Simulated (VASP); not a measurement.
Runs of VASP 6.6.1 on ZrSnTe4. The structure is that of space group P4/mmm (No. 123), or close to it. The cells are those of the table. The cell was generated, and may not be a known phase.

| task | cell | k mesh | cutoff (eV) | gap on the mesh (eV) | pressure (GPa) |
| --- | --- | --- | --- | --- | --- |
| single point | a = 5.430, b = 5.430, c = 6.655 Å, 6 atoms | 4 × 4 × 4 | 520 | none | (a) |
| relaxation of cell and atoms | relaxed from a = 5.430, b = 5.430, c = 6.655 Å, 6 atoms | 4 × 4 × 4 | 600 | none | 0.1 |
| single point | a = 5.934, b = 5.934, c = 6.109 Å, 6 atoms | 6 × 6 × 6 | 520 | none | 0.0 |
| single point | a = 5.881, b = 5.881, c = 6.167 Å, 6 atoms | 4 × 4 × 4 | 520 | none | 0.1 |

Alike in all rows: level PBE; potentials or basis VASP PAW PBE potentials, release 64 (Zr_sv, Sn_d, Te); no spin polarisation; smearing gaussian 0.1 eV.

**Question.** Fill in the values left out.

**Answer.** (a) 7.4.

Caveats: spin-orbit coupling is left out, which moves the levels of the heavy elements; the stress differs along the axes, from -4 to 13 GPa (at least some runs).

A k mesh can miss the band edges, and the runs leave out spin-orbit coupling on Sn, Te, Zr.

A gap of «none» marks levels without a gap at the run's occupations.

Wall times with 6 atoms in the input: PBE single point (3 runs), 77 s to 3.3 min each; PBE cell relaxation, 9 min. They ran on one MPI rank of AMD EPYC 9R14 (Zen 4). Launch command: `mpirun -np 1 vasp_std > vasp.out`. This isn't a like-for-like benchmark. The hosts were shared with other jobs, which can slow a run.
